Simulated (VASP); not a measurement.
Write the native input for VASP 6.6.1 that does the following.

* Task: single point
* Functional: PBE
* Potentials or basis: VASP PAW PBE potentials, release 64 (Zn, B, S)
* Cutoff: 520 eV
* k mesh: 12 × 12 × 1
* Occupations: gaussian, width 0.1 eV
* Spin: no spin polarisation
* Dipole correction: yes
* Further INCAR settings: ALGO = Normal; EDIFF = 1e-07; NBANDS = 23

The structure of ZnB2S2 lies in POSCAR:

```
ZnB2S2
1.0
    3.6023459213      0.0000000000      0.0000000000
   -1.8011729607      3.1197230811      0.0000000000
    0.0000000000      0.0000000000     30.5046558400
Zn B S
1 2 2
Direct
    0.0000000000      0.0000000000      0.2619070824
    0.3333333333      0.6666666667      0.2368325613
    0.6666666667      0.3333333333      0.2368325613
    0.3333333333      0.6666666667      0.3677409632
    0.6666666667      0.3333333333      0.3677409632
```

The input as run:

INCAR

```
PREC     = Accurate       # precision mode
ENCUT    = 520            # plane-wave cutoff, eV
EDIFF    = 1E-7           # SCF threshold, eV
ISMEAR   = 0              # smearing method
SIGMA    = 0.1            # smearing width, eV
LREAL    = F              # projectors in reciprocal space
LASPH    = T              # aspherical terms in the spheres
NELM     = 100            # most SCF steps
ALGO     = Normal         # electronic algorithm
ISIF     = 2              # what is computed and relaxed
LWAVE    = F              # write WAVECAR
LCHARG   = F              # write CHGCAR
LDIPOL   = T            
IDIPOL   = 3            
DIPOL    = 0.5 0.5 0.294
GGA      = PE             # functional
NBANDS   = 23             # bands
```

KPOINTS

```
regular mesh
0
Gamma
  12 12 1
```

Potentials or basis: VASP PAW PBE potentials, release 64 (Zn, B, S).

Launch:

```console
$ cat potpaw_PBE.64/Zn/POTCAR potpaw_PBE.64/B/POTCAR potpaw_PBE.64/S/POTCAR > POTCAR
$ mpirun -np 1 vasp_std > vasp.out
```

It gave:

* Largest force: 0.038 eV/Å
* Band gap on the k mesh: zero (bands 15 and 16 overlap by 0.97 eV)

Wall time 2.7 min on 1 thread of Intel(R) Xeon(R) 6975P-C (Granite Rapids), on a shared host, peak memory 0.53 GiB.
